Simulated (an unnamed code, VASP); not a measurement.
**Two plane-wave programs on MgB2H8**

```
Mg B H
1.0
    -4.16810    4.16810    4.38021
     4.16810   -4.16810    4.38021
     4.16810    4.16810   -4.38021
Mg B H
2 4 16
Direct
  0.75000 0.25000 0.50000
  0.00000 0.00000 0.00000
  0.39236 0.16885 0.22351
  0.94534 0.16885 0.77649
  0.83115 0.60764 0.77649
  0.83115 0.05466 0.22351
  0.04962 0.30559 0.74403
  0.69441 0.43844 0.74403
  0.69441 0.95038 0.25597
  0.56156 0.30559 0.25597
  0.99743 0.27081 0.97567
  0.29515 0.02176 0.02433
  0.72919 0.00258 0.02433
  0.97824 0.70485 0.97567
  0.29515 0.27081 0.27339
  0.99743 0.02176 0.72661
  0.72919 0.70485 0.72661
  0.97824 0.00258 0.27339
  0.74249 0.08083 0.66166
  0.41916 0.08083 0.33833
  0.91917 0.25751 0.33833
  0.91917 0.58084 0.66166
```

Alike in both runs: task electric field gradients; functional LDA; k mesh 5 × 5 × 5; occupations fermi-dirac, width 0.02 eV; no spin polarisation.

|  | VASP | unnamed code |
| --- | --- | --- |
| version | VASP 6.6.1 | unnamed code |
| potentials or method | VASP PAW LDA potentials, release 64 (Mg, B, H) | plane-wave PAW, scalar-relativistic |
| plane-wave cutoff (eV) | 520 | 420 |
| valence electrons in the cell | 32 | 48 |

VASP gave:

```
gap on the k mesh at the Fermi level (eV)                     : 6.05
pressure (GPa)                                                : -0.8
traceless stress, the component that is largest in VASP (GPa) : 0.07
rms of the force components (eV/Å)                            : 0.059
size of Vzz on the site where it differs most (V/Å²)          : 11.0
```

Which values does the unnamed code return?

gap on the k mesh at the Fermi level (eV): 6.05; pressure (GPa): -0.7; traceless stress, the component that is largest in VASP (GPa): 0.06; rms of the force components (eV/Å): 0.056; size of Vzz on the site where it differs most (V/Å²): 12.8.

LDA's correlation is that of Perdew and Zunger in VASP and of Perdew and Wang (1992) in the unnamed code. Atom by atom the forces differ by 0.010 eV/Å (rms over components). VASP's potentials hold 32 valence electrons a cell and the unnamed code's 48, so a difference there can come from the potentials and not from the codes.

How long it took:

|  | VASP | unnamed code |
| --- | --- | --- |
| wall time | not given | 170 s |
| run on | 1 core | 1 thread |
| processor | AMD EPYC 9R45 (Zen 5) | Arm Neoverse N1 |
| launch command | `mpirun -np 1 vasp_std > vasp.out` | `dft run input.yaml --threads 1 --pin off --max-ram 2560MiB --backend cpu --events-out ev --progress --plain --runs-dir out` |

Each time is that of a single run on a host shared with other jobs, which can slow it. A time includes anything else that the run computed. The unnamed code was a development build. These times show the scale of the cost.
